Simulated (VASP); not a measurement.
A run of VASP 6.6.1 is set up as follows.

INCAR

```
SYSTEM = TiSi
ALGO     = Normal         ! electronic algorithm
EDIFF    = 1E-6           ! SCF threshold, eV
ENCUT    = 520            ! plane-wave cutoff, eV
GGA      = PS             ! functional
ISIF     = 2              ! what is computed and relaxed
ISMEAR   = 0              ! smearing method
LASPH    = .TRUE.         ! aspherical terms in the spheres
LCHARG   = .TRUE.         ! write CHGCAR
LELF     = .TRUE.         ! ELF
LREAL    = .FALSE.        ! projectors in reciprocal space
LVHAR    = .TRUE.       
LWAVE    = .FALSE.        ! write WAVECAR
NBANDS   = 15             ! bands
NELM     = 100            ! most SCF steps
PREC     = Accurate       ! precision mode
SIGMA    = 0.15           ! smearing width, eV
```

KPOINTS

```
k-points
0
G
  18 18 12
  0 0 0
```

The input POSCAR:

```
TiSi
1.0
    1.8161780000     -2.1176240000      0.0000000000
    1.8161780000      2.1176240000      0.0000000000
    0.0000000000      0.0000000000      3.7468749900
Ti Si
1 1
Direct
    0.5000000000      0.5000000000      0.0000000000
    0.0000000000      0.0000000000      0.5000000000
```

Potentials or basis: VASP PAW PBE potentials, release 64 (Ti_sv, Si).

Command:

```console
$ cat potpaw_PBE.64/Ti_sv/POTCAR potpaw_PBE.64/Si/POTCAR > POTCAR
$ mpirun -np 1 vasp_std > vasp.out
```

Problem. What does it give for the pressure?

Solution. -2.0 GPa.

Problem. What does it give for the band gap on the k mesh?

Solution. Zero (bands 8 and 9 overlap by 1.59 eV).

Stress tensor (GPa, compression positive):
```
-2.58  0.00  0.00
 0.00 -3.23  0.00
 0.00  0.00 -0.06
```

Caveat: the cell differs from its parent crystal (strain +0.000 along x and y, -0.015 along z); the PAW data sets were made with another functional, which shifts forces and pressure a little.

Time and hardware: the PBEsol single point behind this (2 atoms in its input) took 75 s (wall time) on one MPI rank of Intel Xeon 6975P-C (Granite Rapids). The host was shared with other jobs, which can slow a run.
